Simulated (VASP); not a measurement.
Input of a VASP 6.6.1 run:

INCAR

```
PREC = Accurate ; ENCUT = 600
EDIFF = 1E-7 ; ISMEAR = -1
SIGMA = 0.05 ; LREAL = F
LASPH = T ; NELM = 60
ALGO = Normal ; ISIF = 3
LWAVE = F ; LCHARG = F
GGA = PS ; IBRION = 2
NSW = 100 ; EDIFFG = -0.01
LUSENCCL = F
```

KPOINTS

```
regular mesh
0
Gamma
  4 4 2
```

File POSCAR:

```
KMgI3
1.0
    5.7411353109     -0.0472436640      0.0410769991
   -0.0472436640      5.7253338468      0.0778493012
    0.0821539981      0.1556986025     11.4457992014
K Mg I
2 2 6
Direct
    0.0128387093      0.0266251272     -0.0097587017
    0.0165441264      0.0070336770      0.5071705082
    0.4714173361      0.5535068938      0.2316959889
    0.5029998650      0.4912541133      0.7278728472
    0.0087705657      0.5242759715      0.2584543324
    0.4852690536      0.0173543363      0.2464810503
    0.5083178424      0.5028480090     -0.0010859989
   -0.0328204904      0.4837300604      0.7608638887
    0.4959778101      0.0088678256      0.7543754787
    0.5083561086      0.5105640784      0.4955838883
```

Potentials or basis: VASP PAW PBE potentials, release 64 (K_sv, Mg, I).

Command:

```console
$ cat potpaw_PBE.64/K_sv/POTCAR potpaw_PBE.64/Mg/POTCAR potpaw_PBE.64/I/POTCAR > POTCAR
$ mpirun -np 1 vasp_std > vasp.out
```

(1) Estimate the relaxed cell.

(2) Estimate the band gap on the k mesh.

(3) Estimate the space group after relaxing (to 0.1 Å).

(4) What does it give for the relaxed volume?

Answers

(1) a = 5.773 Å, b = 5.757 Å, c = 11.511 Å, α = 89.99°, β = 89.99°, γ = 89.79°.

(2) 1.21 eV (least direct gap 1.73 eV).

(3) Pm (No. 6).

(4) 38.26 Å³/atom.

Caveat: the PAW data sets were made with another functional, which shifts forces and pressure a little; spin-orbit coupling is left out, which moves the levels of the heavy elements.

Run time: the PBEsol cell relaxation behind this (10 atoms in its input) took 64 min of wall time on one NVIDIA H100 GPU, with one MPI rank of Intel Xeon Platinum 8481C (Sapphire Rapids). The host and GPU were shared with other jobs.
